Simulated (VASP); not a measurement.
Write the native input for VASP 6.6.1 that does the following.

* Task: relaxation of the atoms
* Functional: PBE
* Dispersion: D3(BJ)
* Potentials or basis: VASP PAW PBE potentials, release 64 (C, F)
* Cutoff: 520 eV
* k mesh: 1 × 1 × 1
* Occupations: gaussian, width 0.005 eV
* Spin: no spin polarisation
* Dipole correction: no
* Further INCAR settings: ALGO = Normal; EDIFF = 1e-06; ISYM = 0; IBRION = 2; EDIFFG = -0.01; NSW = 100

The structure of CF2 lies in POSCAR:

```
CF2
1.0
   15.0000000000      0.0000000000      0.0000000000
    0.0000000000     15.5000000000      0.0000000000
    0.0000000000      0.0000000000     16.0000000000
C F
1 2
Direct
    0.5011452656      0.4994289404      0.4672860721
    0.5678287718      0.5013349585      0.5147191028
    0.4310259626      0.4992361011      0.5179948251
```

These files were run (other wordings do the same):

INCAR

```
SYSTEM = CF2
  PREC = Accurate
  ENCUT = 520
  EDIFF = 1E-6
  ISMEAR = 0
  SIGMA = 0.005
  LREAL = .False.
  LASPH = .True.
  NELM = 80
  ALGO = Normal
  ISIF = 2
  LWAVE = .False.
  LCHARG = .False.
  GGA = PE
  IVDW = 12
  IBRION = 2
  NSW = 100
  EDIFFG = -0.01
  ISYM = 0
```

KPOINTS

```
regular mesh
0
Gamma
  1 1 1
  0 0 0
```

Potentials or basis: VASP PAW PBE potentials, release 64 (C, F).

Command:

```console
$ cat potpaw_PBE.64/C/POTCAR potpaw_PBE.64/F/POTCAR > POTCAR
$ mpirun -np 1 vasp_gam > vasp.out
```

Results of the run:

```yaml
Energy_gained_by_relaxing: 34.6 meV/atom
Ionic_steps: 11
Largest_force_after_relaxing: 0.003 eV/Å
Gap_between_the_frontier_levels: 3.57 eV
Dispersion_energy_per_atom: -0.006 eV
```

It took 16 min on 1 thread of Intel(R) Xeon(R) 6975P-C (Granite Rapids), with other jobs on the host, peak memory 2.2 GiB.
